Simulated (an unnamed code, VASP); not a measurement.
# Two plane-wave programs on SbPt

```
Pt Sb
1.0
     0.00000    2.76935    2.76935
     2.76935    0.00000    2.76935
     2.76935    2.76935    0.00000
Pt Sb
1 1
Direct
  0.50000 0.50000 0.50000
  0.00000 0.00000 0.00000
```

Alike in both runs: task single point; functional PBE; k mesh 12 × 12 × 12; occupations gaussian, width 0.05 eV; no spin polarisation.

```csv
,VASP,unnamed code
version,VASP 6.6.1,unnamed code
potentials or method,"VASP PAW PBE potentials, release 64 (Pt, Sb)","scalar-relativistic, plane waves, PAW"
plane-wave cutoff (eV),500,420
valence electrons in the cell,15,33
```

```csv
,VASP,unnamed code,unnamed code less VASP
gap on the k mesh at the Fermi level (eV),none,none,-
pressure (GPa),0.4,0.7,+0.35
```

A gap of «none» marks a metal or a gap that the smearing closes. With one functional, cell and mesh, what is left measures potentials, basis and numerics. VASP's potentials hold 15 valence electrons a cell and the unnamed code's 33, so a difference there can come from the potentials and not from the codes.

Neither program's run includes spin-orbit coupling.

Time and hardware:

- unnamed code: 1.5 s of wall time on 2 threads of an Arm Neoverse V2, started by `dft run input.yaml --threads 2 --pin off --max-ram 2662MiB --backend cpu --events-out ev --progress --plain --runs-dir out`.

Each time is that of a single run on a host shared with other jobs, which can slow it. A time includes anything else that the run computed. The unnamed code was a development build. These times show the scale of the cost.
